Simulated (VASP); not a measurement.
# B (R-3m) in VASP: relaxation of cell and atoms with LDA

Aim: the relaxation of cell and atoms of B with LDA.

All numbers are computed with VASP 6.6.1; they aren't measurements. Logs are shortened: lines on timing, memory, paths and dates and some standing lists are left out, and cuts for length are marked.

## 1. The cell of the first run

It takes space group R-3m (No. 166, trigonal). The conventional cell has a = 4.898 Å, b = 4.898 Å, c = 12.524 Å, α = 90.00°, β = 90.00°, γ = 120.00°. B (site symmetry m) has 6 B at 1.67 to 1.80 Å within 2.2 Å. B (site symmetry m) has 7 B at 1.77 to 2.01 Å within 2.4 Å.

## 2. Relaxation of cell and atoms, LDA

File INCAR:

```
PREC = Accurate
ENCUT = 600
EDIFF = 1E-6
ISMEAR = 0
SIGMA = 0.02
LREAL = False
LASPH = True
NELM = 100
ALGO = Normal
ISIF = 3
LWAVE = False
LCHARG = False
IBRION = 2
NSW = 100
EDIFFG = -0.002
```

File KPOINTS:

```
Automatic mesh
0
Gamma
  9 9 9
```

File POSCAR:

```
B
1.0
    2.4491963900      1.4140442000      4.1747204400
   -2.4491963900      1.4140442000      4.1747204400
    0.0000000000     -2.8280883900      4.1747204400
B
12
Direct
    0.0099700400      0.6542851200      0.0099700400
    0.0099700400      0.0099700400      0.6542851200
    0.6542851200      0.0099700400      0.0099700400
    0.3457148800      0.9900299600      0.9900299600
    0.9900299600      0.3457148800      0.9900299600
    0.9900299600      0.9900299600      0.3457148800
    0.2205655700      0.6316348300      0.2205655700
    0.2205655700      0.2205655700      0.6316348300
    0.6316348300      0.2205655700      0.2205655700
    0.3683651700      0.7794344300      0.7794344300
    0.7794344300      0.3683651700      0.7794344300
    0.7794344300      0.7794344300      0.3683651700
```

Potentials or basis: VASP PAW LDA potentials, release 64 (B).

Run with:

```
$ cat potpaw_LDA.64/B/POTCAR > POTCAR
$ mpirun -np 1 vasp_std > vasp.out
```

OUTCAR:

```text
PREC = Accurate
   ENCUT = 600
   EDIFF = 1E-6
   ISMEAR = 0
   LREAL = False
   LASPH = True
   NELM = 100
   ISIF = 3
   IBRION = 2
   NSW = 100
   EDIFFG = -0.002

 ion  position               nearest neighbor table
   1  0.010  0.654  0.010-   5 1.67   3 1.74   2 1.74   7 1.79  12 1.80  10 1.80
   2  0.010  0.010  0.654-   6 1.67   3 1.74   1 1.74   8 1.79  10 1.80  11 1.80
   3  0.654  0.010  0.010-   4 1.67   1 1.74   2 1.74   9 1.79  12 1.80  11 1.80
   4  0.346  0.990  0.990-   3 1.67   5 1.74   6 1.74  10 1.79   8 1.80   7 1.80
   5  0.990  0.346  0.990-   1 1.67   4 1.74   6 1.74  11 1.79   8 1.80   9 1.80
   6  0.990  0.990  0.346-   2 1.67   4 1.74   5 1.74  12 1.79   9 1.80   7 1.80
   7  0.221  0.632  0.221-  12 1.77  10 1.77   1 1.79   6 1.80   4 1.80   9 2.01   8 2.01
   8  0.221  0.221  0.632-  10 1.77  11 1.77   2 1.79   4 1.80   5 1.80   7 2.01   9 2.01
   9  0.632  0.221  0.221-  12 1.77  11 1.77   3 1.79   6 1.80   5 1.80   7 2.01   8 2.01
  10  0.368  0.779  0.779-   8 1.77   7 1.77   4 1.79   2 1.80   1 1.80  11 2.01  12 2.01
  11  0.779  0.368  0.779-   8 1.77   9 1.77   5 1.79   2 1.80   3 1.80  10 2.01  12 2.01
  12  0.779  0.779  0.368-   7 1.77   9 1.77   6 1.79   3 1.80   1 1.80  10 2.01  11 2.01

  LATTYP: Found a trigonal (rhomboedric) cell.
 ALAT       =     5.0424572094
 COS(alpha) =     0.5281621515

  Lattice vectors:

 A1 = (   2.4491963900,   1.4140442000,   4.1747204400)
 A2 = (  -2.4491963900,   1.4140442000,   4.1747204400)
 A3 = (   0.0000000000,  -2.8280883900,   4.1747204400)

Analysis of symmetry for initial positions (statically):
=====================================================================
 Subroutine PRICEL returns:
 Original cell was already a primitive cell.

 Routine SETGRP: Setting up the symmetry group for a
 trigonal (rhombohedral) supercell.

 Subroutine GETGRP returns: Found 12 space group operations
 (whereof 12 operations were pure point group operations)
 out of a pool of 12 trial point group operations.

The static configuration has the point symmetry D_3d.

Analysis of symmetry for dynamics (positions and initial velocities):
=====================================================================
 Subroutine PRICEL returns:
 Original cell was already a primitive cell.

 Routine SETGRP: Setting up the symmetry group for a
 trigonal (rhombohedral) supercell.

 Subroutine GETGRP returns: Found 12 space group operations
 (whereof 12 operations were pure point group operations)
 out of a pool of 12 trial point group operations.

The dynamic configuration has the point symmetry D_3d.

 Subroutine INISYM returns: Found 12 space group operations
 (whereof 12 operations are pure point group operations),
 and found     1 'primitive' translations

----------------------------------------------------------------------------------------

                                     Primitive cell

  volume of cell :      86.7492

  direct lattice vectors                    reciprocal lattice vectors
     2.449196390  1.414044200  4.174720440     0.204148594  0.117865246  0.079845666
    -2.449196390  1.414044200  4.174720440    -0.204148594  0.117865246  0.079845666
     0.000000000 -2.828088390  4.174720440     0.000000000 -0.235730491  0.079845666

  length of vectors
     5.042457209  5.042457209  5.042457208     0.248885908  0.248885908  0.248885908

  position of ions in fractional coordinates (direct lattice)
     0.009970040  0.654285120  0.009970040
     0.009970040  0.009970040  0.654285120
     0.654285120  0.009970040  0.009970040
     0.345714880  0.990029960  0.990029960
     0.990029960  0.345714880  0.990029960
     0.990029960  0.990029960  0.345714880
     0.220565570  0.631634830  0.220565570
     0.220565570  0.220565570  0.631634830
     0.631634830  0.220565570  0.220565570
     0.368365170  0.779434430  0.779434430
     0.779434430  0.368365170  0.779434430
     0.779434430  0.779434430  0.368365170

  ion indices of the primitive-cell ions
   primitive index   ion index
                 1           1
                 2           2
                 3           3
                 4           4
                 5           5
[... 25 lines left out ...]

  Shift w.r.t. Gamma in fractional coordinates (k-lattice)
     0.000000000  0.000000000  0.000000000

 Subroutine IBZKPT returns following result:
 ===========================================

 Found     85 irreducible k-points:

 Following reciprocal coordinates:
            Coordinates               Weight
  0.000000  0.000000  0.000000      1.000000
  0.111111 -0.000000  0.000000      6.000000
  0.222222 -0.000000  0.000000      6.000000
  0.333333 -0.000000  0.000000      6.000000
  0.444444 -0.000000  0.000000      6.000000
  0.111111  0.111111  0.000000      6.000000
[... 16 lines left out ...]
 -0.333333  0.333333  0.000000      6.000000
  0.444444  0.444444  0.000000      6.000000
 [... further k-points ...]
   k-points           NKPTS =     85   k-points in BZ     NKDIM =     85   number of bands    NBANDS=     25
   number of dos      NEDOS =    301   number of ions     NIONS =     12
   total plane-waves  NPLWV =  64000
   dimension x,y,z NGX =    40 NGY =   40 NGZ =   40
   dimension x,y,z NGXF=    80 NGYF=   80 NGZF=   80
   ions per type =              12
   NGX,Y,Z   is equivalent  to a cutoff of  13.19, 13.19, 13.19 a.u.
   NGXF,Y,Z  is equivalent  to a cutoff of  26.38, 26.38, 26.38 a.u.
 SYSTEM =  unknown system
   PREC   = accura    normal or accurate (medium, high low for compatibility)
   ISTART =      0    job   : 0-new  1-cont  2-samecut
   ICHARG =      2    charge: 1-file 2-atom 10-const
   ISPIN  =      1    spin polarized calculation?
   LNONCOLLINEAR =      F non collinear calculations
   LSORBIT =      F    spin-orbit coupling
   LASPH  =      T    aspherical Exc in radial PAW
   ENCUT  =  600.0 eV  44.10 Ry    6.64 a.u.  10.07 10.07 10.07*2*pi/ulx,y,z
   NELM   =    100;   NELMIN=  2; NELMDL= -5     # of ELM steps
   EDIFF  = 0.1E-05   stopping-criterion for ELM
   LREAL  =      F    real-space projection
   EDIFFG = -.2E-02   stopping-criterion for IOM
   NSW    =    100    number of steps for IOM
   IBRION =      2    ionic relax: 0-MD 1-quasi-New 2-CG
   NFREE  =      1    steps in history (QN), initial steepest desc. (CG)
   ISIF   =      3    stress and relaxation
   ISYM   =      2    0-nonsym 1-usesym 2-fastsym
   POTIM  = 0.5000    time-step for ionic-motion
   TEBEG  =    0.0;   TEEND  =   0.0 temperature during run
   PSTRESS=    0.0 pullay stress
   NELECT =      36.0000    total number of electrons
   NUPDOWN=      -1.0000    fix difference up-down
   EMIN   =  10.00;   EMAX   =-10.00  energy-range for DOS
   EFERMI =   0.00;   METHOD = LEGACY
   ISMEAR =     0;   SIGMA  =   0.02  broadening in eV -4-tet -1-fermi 0-gaus
   EFERMI_NEDOS =   21; number of points for ismear=-14 and -15
   IALGO  =     38    algorithm
   IMIX   =      4    mixing-type and parameters
     AMIX     =   0.40;   BMIX     =  1.00
     AMIX_MAG =   1.60;   BMIX_MAG =  1.00
  volume/ion in A,a.u.               =       7.23        48.78
  Fermi-wavevector in a.u.,A,eV,Ry     =   1.221108  2.307559 20.287697  1.491104
  Thomas-Fermi vector in A             =   2.356301
   LORBIT       =      0    0 simple, 1 ext, 2 COOP (PROOUT), +10 PAW based schemes
   GGA     = CA    functional components
   LHFCALC =     F    Hartree Fock is set to
   AEXX    =    0.0000 exact exchange contribution
   IVDW    =     0    specifies the selected vdW correction
   LEPSILON=     F    determine dielectric tensor
   LRPA    =     F    only Hartree local field effects (RPA)
 conjugate gradient relaxation of ions
 non-spin polarized calculation
 Gauss-broadening in eV      SIGMA  =   0.02
  energy-cutoff  :      600.00
  volume of cell :       86.75
 maximum number of plane-waves:      2932
   NGX = 21   NGY = 21   NGZ = 21

--------------------------------------- Ionic step        1  -------------------------------------------

 number of electron      36.0000000 magnetization

 Free energy of the ion-electron system (eV)
  ---------------------------------------------------
  ext. energy  EPLUGINS =         0.00000000
  ---------------------------------------------------
  free energy    TOTEN  =       -89.55660712 eV

  energy without entropy =      -89.55660712  energy(sigma->0) =      -89.55660712

------------------------ aborting loop because EDIFF is reached ----------------------------------------

  FORCE on cell =-STRESS in cart. coord.  units (eV):
  Direction    XX          YY          ZZ          XY          YZ          ZX
  --------------------------------------------------------------------------------------
  -------------------------------------------------------------------------------------
  Total       -3.9176643     -3.9176643     -3.9135264      0.0000000     -0.0000000     -0.0000000
  in kB      -72.3556679    -72.3556681    -72.2792441      0.0000000     -0.0000001     -0.0000000
  external PRESSURE =     -72.3301934 kB  Pullay stress =       0.0000000 kB
[... 119 lines left out ...]
  FREE ENERGIE OF THE ION-ELECTRON SYSTEM (eV)
  ---------------------------------------------------
  free  energy   TOTEN  =       -89.6135771569 eV

  energy  without entropy=      -89.6135771569  energy(sigma->0) =      -89.61357716

[... ionic steps 4 to 7 ...]

--------------------------------------- Ionic step        8  -------------------------------------------

 number of electron      36.0000000 magnetization

------------------------ aborting loop because EDIFF is reached ----------------------------------------
[... 87 lines left out ...]
--------------------------------------- Ionic step       10  -------------------------------------------

 number of electron      36.0000000 magnetization

 Free energy of the ion-electron system (eV)
  ---------------------------------------------------
  ext. energy  EPLUGINS =         0.00000000
  ---------------------------------------------------
  free energy    TOTEN  =       -89.62197493 eV

  energy without entropy =      -89.62197493  energy(sigma->0) =      -89.62197493

 E-fermi :   6.4513     XC(G=0): -11.8334

 val. band max:        6.3163092817   @ k =   0.4444   0.4444   0.4444
 cond. band min:       7.6976086966   @ k =   0.0000   0.0000   0.0000
 fundamental gap:      1.3812994149
 Fermi energy:         6.4513337260

 k-point     1 :       0.0000    0.0000    0.0000
  band No.  band energies     occupation
      1      -9.9990      2.00000
      2      -4.1364      2.00000
      3      -3.8823      2.00000
      4      -3.8823      2.00000
      5      -2.9879      2.00000
      6      -2.2625      2.00000
[... 661 lines left out ...]
     24      11.9405      0.00000
     25      12.3204      0.00000

 [... further k-points ...]

------------------------ aborting loop because EDIFF is reached ----------------------------------------

  FORCE on cell =-STRESS in cart. coord.  units (eV):
  Direction    XX          YY          ZZ          XY          YZ          ZX
  --------------------------------------------------------------------------------------
  -------------------------------------------------------------------------------------
  Total        0.0013674      0.0013674      0.0035805      0.0000000      0.0000000      0.0000000
  in kB        0.0261013      0.0261013      0.0683451      0.0000000      0.0000000      0.0000000
  external PRESSURE =       0.0401826 kB  Pullay stress =       0.0000000 kB
[... 27 lines left out ...]
  FREE ENERGIE OF THE ION-ELECTRON SYSTEM (eV)
  ---------------------------------------------------
  free  energy   TOTEN  =       -89.6219749342 eV

  energy  without entropy=      -89.6219749342  energy(sigma->0) =      -89.62197493

 reached required accuracy - stopping structural energy minimisation
```

It took 17 min on 1 thread of Intel Xeon 8259CL, shared host; peak memory 0.3 GiB.

Results:

```
Free energy                           : -89.6220 eV
Relaxed volume                        : 6.99 Å³/atom
Relaxed cell                          : a = 4.990 Å, b = 4.990 Å, c = 4.990 Å, α = 58.06°, β = 58.06°, γ = 58.06°
Space group after relaxing (to 0.1 Å) : R-3m (No. 166)
Energy gained by relaxing             : 5.4 meV/atom
Ionic steps                           : 10
Pressure after relaxing               : 0.0 GPa
Band gap on the k mesh                : 1.38 eV (least direct gap 1.71 eV)
```

The path:
| step | energy change (eV) | largest force (eV/Å) | pressure (GPa) | volume (Å³) |
| --- | --- | --- | --- | --- |
| 1 | 0.0000 | 0.1853 | -7.23 | 86.75 |
| 2 | -0.0241 | 0.4528 | 5.07 | 82.72 |
| 3 | -0.0570 | 0.2185 | -0.48 | 84.42 |
| 4 | -0.0626 | 0.1905 | 0.39 | 83.77 |
| 5 | -0.0642 | 0.0803 | 0.10 | 83.97 |
| 6 | -0.0649 | 0.0611 | -0.05 | 83.92 |
| 7 | -0.0652 | 0.0243 | 0.00 | 83.94 |
| 8 | -0.0654 | 0.0029 | 0.00 | 83.94 |
| 9 | -0.0654 | 0.0031 | 0.00 | 83.94 |
| 10 | -0.0654 | 0.0013 | 0.00 | 83.94 |

Final structure:
```cif
data_structure
_symmetry_space_group_name_H-M 'P 1'
_symmetry_Int_Tables_number 1
_cell_length_a 4.9898
_cell_length_b 4.9898
_cell_length_c 4.9898
_cell_angle_alpha 58.059
_cell_angle_beta 58.059
_cell_angle_gamma 58.059
_cell_volume 83.94
loop_
_atom_site_label
_atom_site_type_symbol
_atom_site_fract_x
_atom_site_fract_y
_atom_site_fract_z
_atom_site_occupancy
B1 B 0.01048 0.65425 0.01048 1
B2 B 0.01048 0.01048 0.65425 1
B3 B 0.65425 0.01048 0.01048 1
B4 B 0.34575 0.98952 0.98952 1
B5 B 0.98952 0.34575 0.98952 1
B6 B 0.98952 0.98952 0.34575 1
B7 B 0.22151 0.62995 0.22151 1
B8 B 0.22151 0.22151 0.62995 1
B9 B 0.62995 0.22151 0.22151 1
B10 B 0.37005 0.77849 0.77849 1
B11 B 0.77849 0.37005 0.77849 1
B12 B 0.77849 0.77849 0.37005 1
```

Levels at points of the mesh, in eV from the valence-band top:
| k point | band 14 | band 15 | band 16 | band 17 | band 18 | band 19 | band 20 | band 21 | band 22 | band 23 |
| --- | --- | --- | --- | --- | --- | --- | --- | --- | --- | --- |
| (0.00, 0.00, 0.00) | -4.58 | -1.45 | -0.78 | -0.78 | -0.35 | 1.38 | 4.67 | 4.67 | 4.79 | 4.79 |

A k mesh can miss the band edges.
